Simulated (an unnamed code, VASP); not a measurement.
## Two plane-wave programs on NbC

```
CELL_PARAMETERS angstrom
0.00000 2.23455 2.23455
2.23455 0.00000 2.23455
2.23455 2.23455 0.00000
ATOMIC_POSITIONS crystal
Nb 0.00000 0.00000 0.00000
C 0.50000 0.50000 0.50000
```

Alike in both runs: task single point; functional PBE; k mesh 10 × 10 × 10; occupations gaussian, width 0.029 eV; no spin polarisation.

|  | VASP | unnamed code |
| --- | --- | --- |
| version | VASP 6.6.1 | unnamed code |
| potentials or method | VASP PAW PBE potentials, release 64 (Nb_sv, C) | unnamed-code PAW |
| plane-wave cutoff (eV) | 600 | 420 |
| valence electrons in the cell | 17 | 17 |

```tsv
	VASP	unnamed code	unnamed code less VASP
gap on the k mesh at the Fermi level (eV)	none	none	-
pressure (GPa)	2.5	3.2	+0.66
```

A gap of «none» marks a metal or a gap that the smearing closes.

Run times:

- unnamed code: 0.82 s of wall time on 2 threads of an Arm Neoverse V1, started by `dft run input.yaml --threads 2 --pin off --max-ram 5632MiB --backend cpu --events-out ev --progress --plain --runs-dir out`.

Each run was timed once on a shared host, so it is rough. A run may also have computed things that aren't shown. The unnamed code was a development build.
